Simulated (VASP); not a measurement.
A run of VASP 6.6.1 is set up as follows.

INCAR

```
SYSTEM = Cl2O
PREC = Accurate ; ENCUT = 520
EDIFF = 1E-6 ; ISMEAR = -1
SIGMA = 0.06122561905347299 ; LREAL = .False.
LASPH = .True. ; NELM = 100
ALGO = Normal ; ISIF = 2
LWAVE = .False. ; LCHARG = .False.
GGA = PE ; NBANDS = 17
```

Contents of KPOINTS:

```
regular mesh
0
Gamma
  11 11 11
  0 0 0
```

POSCAR

```
Cl2O
1.0
    0.0000000000      3.0692285762      3.0692285762
    3.0692285762      0.0000000000      3.0692285762
    3.0692285762      3.0692285762      0.0000000000
Cl O
2 1
Direct
    0.2500000000      0.2500000000      0.2500000000
    0.7500000000      0.7500000000      0.7500000000
    0.0000000000      0.0000000000      0.0000000000
```

Potentials or basis: VASP PAW PBE potentials, release 64 (Cl, O).

The run is started by

```console
$ cat potpaw_PBE.64/Cl/POTCAR potpaw_PBE.64/O/POTCAR > POTCAR
$ mpirun -np 1 vasp_std > vasp.out
```

Question: Predict the band gap on the k mesh.

Answer: Zero (bands 10 and 11 overlap by 0.27 eV).

Question: Estimate the pressure.

Answer: -2.2 GPa.

Cost: the PBE single point behind this (3 atoms in its input) needed 54 s of wall time on one MPI rank of Intel Xeon Platinum 8488C (Sapphire Rapids). The host was shared with other jobs, which can slow a run.
